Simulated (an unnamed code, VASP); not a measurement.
Si: VASP beside the unnamed code

Contents of INCAR:

```
PREC = Accurate
ENCUT = 520
EDIFF = 1E-6
ISMEAR = -1
SIGMA = 0.1
LREAL = False
LASPH = True
NELM = 100
ALGO = Normal
ISIF = 2
LWAVE = False
LCHARG = False
GGA = CA
NBANDS = 16
```

File KPOINTS:

```
Automatic mesh
0
Gamma
  15 15 4
```

Contents of POSCAR:

```
Si
1.0
    2.7189823351      0.0000000000      0.0000000000
   -1.3594911675      2.3547077746      0.0000000000
    0.0000000000      0.0000000000      9.0213836280
Si
4
Direct
    0.0000000000      0.0000000000      1.0000000000
    1.0000000000      0.0000000000      0.5000000000
    0.3333333333      0.6666666667      0.2500000000
    0.6666666667      0.3333333333      0.7500000000
```

Input for the unnamed code:

```yaml
crystal:
  lattice:
    - [2.7189823351, 0.0, 0.0]
    - [-1.3594911675, 2.3547077746, 0.0]
    - [0.0, 0.0, 9.021383628]
  atoms:
    - { symbol: Si, position: [0.0, 0.0, 1.0] }
    - { symbol: Si, position: [1.0, 0.0, 0.5] }
    - { symbol: Si, position: [0.3333333333, 0.6666666667, 0.25] }
    - { symbol: Si, position: [0.6666666667, 0.3333333333, 0.75] }
hamiltonian:
  xc: lda
  pseudopotentials:
    kind: paw
    paw:
      Si: "pseudopotentials/Si.paw"
basis:
  ecutwfc: 420
  fft_grid_basis: typed
kpoints:
  mp_grid: { grid: [15, 15, 4], shift: [0, 0, 0] }
magnetization:
  spin_polarized: false
scf:
  occupations: { method: fermi_dirac, width: 0.1 }
  lower_state_search: "off"
output:
  stress: true
```

Alike in both runs: task single point; functional LDA; k mesh 15 × 15 × 4; occupations fermi-dirac, width 0.1 eV; no spin polarisation.

|  | VASP | unnamed code |
| --- | --- | --- |
| version | VASP 6.6.1 | unnamed code |
| potentials or method | VASP PAW LDA potentials, release 64 (Si), cutoff 520 eV | plane waves (420 eV) with PAW, scalar-relativistic |
| valence electrons in the cell | 16 | 16 |

The unnamed code gave:

* pressure (GPa): -3.4
* traceless stress, the component that is largest in VASP (GPa): 1.43

Q: Estimate VASP's values.

A: Pressure (GPa): -3.4; traceless stress, the component that is largest in VASP (GPa): 1.44.

LDA's correlation is that of Perdew and Zunger in VASP and of Perdew and Wang (1992) in the unnamed code.

How long it took:

|  | VASP | unnamed code |
| --- | --- | --- |
| wall time | not given | 2.1 s |
| run on | 1 core | 2 threads |
| processor | Intel Xeon Platinum 8559C (Emerald Rapids) | Arm Neoverse V1 |
| launch command | `mpirun -np 1 vasp_std > vasp.out` | not recorded |

Each run was timed once on a shared host, so it is rough. A run may also have computed things that aren't shown. The unnamed code was a development build. These times show the scale of the cost.
